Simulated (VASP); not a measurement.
Input of a VASP 6.6.1 run:

POSCAR

```
Be
1.0
    2.2853000000      0.0000000000      0.0000000000
   -1.1426500000      1.9791278553      0.0000000000
    0.0000000000      0.0000000000      3.5842000000
Be
2
Direct
    0.6666666667      0.3333333333      0.7500000000
    0.3333333333      0.6666666667      0.2500000000
```

INCAR.step1

```
PREC     = Accurate       # precision mode
ENCUT    = 520            # plane-wave cutoff, eV
EDIFF    = 1E-5           # SCF threshold, eV
ISMEAR   = 0              # smearing method
SIGMA    = 0.1            # smearing width, eV
LREAL    = F              # projectors in reciprocal space
LASPH    = T              # aspherical terms in the spheres
NELM     = 100            # most SCF steps
ALGO     = Normal         # electronic algorithm
ISIF     = 2              # what is computed and relaxed
LWAVE    = T              # write WAVECAR
LCHARG   = F              # write CHGCAR
GGA      = PE             # functional
NBANDS   = 9              # bands
```

File INCAR.step2:

```
PREC     = Accurate       # precision mode
ENCUT    = 520            # plane-wave cutoff, eV
EDIFF    = 1E-7           # SCF threshold, eV
ISMEAR   = 0              # smearing method
SIGMA    = 0.1            # smearing width, eV
LREAL    = F              # projectors in reciprocal space
LASPH    = T              # aspherical terms in the spheres
NELM     = 100            # most SCF steps
ALGO     = Normal         # electronic algorithm
ISIF     = 2              # what is computed and relaxed
LWAVE    = F              # write WAVECAR
LCHARG   = F              # write CHGCAR
GGA      = PE             # functional
LHFCALC  = T              # exact exchange
HFSCREEN = 0.2079         # screening, 1/A
PRECFOCK = Normal       
ISTART   = 1            
NBANDS   = 9              # bands
```

KPOINTS

```
Automatic mesh
0
Gamma
  8 8 5
```

Potentials or basis: VASP PAW PBE potentials, release 64 (Be).

The run is started by

```console
$ cat potpaw_PBE.64/Be/POTCAR > POTCAR
$ cp INCAR.step1 INCAR
$ mpirun -np 1 vasp_std > vasp.out
$ cp INCAR.step2 INCAR
$ mpirun -np 1 vasp_std > vasp.out
```

Q: What does it give for the band gap on the k mesh?

A: Zero (bands 2 and 3 overlap by 0.03 eV).

Q: Predict the pressure.

A: -3.4 GPa.

Stress tensor (GPa, compression positive):
```
-4.59  0.00  0.00
 0.00 -4.59  0.00
 0.00  0.00 -1.11
```

Caveat: the k points lie up to 0.40 Å⁻¹ apart; the PAW data sets were made with another functional, which shifts forces and pressure a little.

Run time: the HSE06 single point behind this (2 atoms in its input) took 2.5 min on one MPI rank of Intel Xeon 6975P-C (Granite Rapids). The host was shared with other jobs, which can slow a run.
